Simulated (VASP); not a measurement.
LiZnGaC6N6: single point with PBE

LiZnGaC6N6:

```
Li Zn Ga C N
1.0
     0.00000    5.07200    5.07200
     5.07200    0.00000    5.07200
     5.07200    5.07200    0.00000
Li Zn Ga C N
1 1 1 6 6
Cartesian
  7.6080 7.6080 7.6080
  0.0000 0.0000 0.0000
  5.0720 5.0720 5.0720
  1.9170 5.0720 5.0720
  5.0720 5.0720 1.9170
  5.0720 8.2270 5.0720
  8.2270 5.0720 5.0720
  5.0720 5.0720 8.2270
  5.0720 1.9170 5.0720
  3.0870 5.0720 5.0720
  5.0720 5.0720 3.0870
  5.0720 7.0570 5.0720
  7.0570 5.0720 5.0720
  5.0720 5.0720 7.0570
  5.0720 3.0870 5.0720
```

```json
{"Program": "VASP 6.6.1", "Task": "single point", "Functional": "PBE", "Potentials or basis": "VASP PAW PBE potentials, release 64 (Li_sv, Zn, Ga_d, C, N)", "Cutoff": "520 eV", "k mesh": "4 × 4 × 4", "Occupations": "gaussian, width 0.1 eV", "Spin": "no spin polarisation"}
```

| Quantity | Value |
| --- | --- |
| Largest force | 3.360 eV/Å |
| Band gap on the k mesh | 1.85 eV (least direct gap 1.88 eV) |

Forces in eV/Å, atoms in the order of the input:
```
Li   0.000  0.000  0.000
Zn   0.000  0.000  0.000
Ga   0.000  0.000  0.000
C    3.360  0.000  0.000
C    0.000  0.000  3.360
C    0.000 -3.360  0.000
C   -3.360  0.000  0.000
C    0.000  0.000 -3.360
C    0.000  3.360  0.000
N   -0.164  0.000  0.000
N    0.000  0.000 -0.164
N    0.000  0.164  0.000
N    0.164  0.000  0.000
N    0.000  0.000  0.164
N    0.000 -0.164  0.000
```

Levels at points of the mesh, in eV from the valence-band top:
```
           k point  band 37  band 38  band 39  band 40  band 41  band 42  band 43  band 44  band 45  band 46
(0.00, 0.00, 0.00)    -3.40    -3.40    -3.40    -0.03    -0.03     1.85     2.37     2.37     2.37     4.03
(0.50, 0.00, 0.00)    -3.65    -3.17    -3.17    -0.20    -0.20     2.47     2.84     3.05     3.05     3.43
(0.50, 0.50, 0.00)    -3.51    -3.40    -3.30    -0.39     0.00     2.32     3.00     3.53     3.53     3.83
```

It took 3.5 min on 1 thread of Intel(R) Xeon(R) Platinum 8488C (Sapphire Rapids), on a shared host, peak memory 0.43 GiB.

Caveat: forces of over 1 eV/Å act on the atoms, so gaps and moduli don't describe the material at rest. A k mesh can miss the band edges.
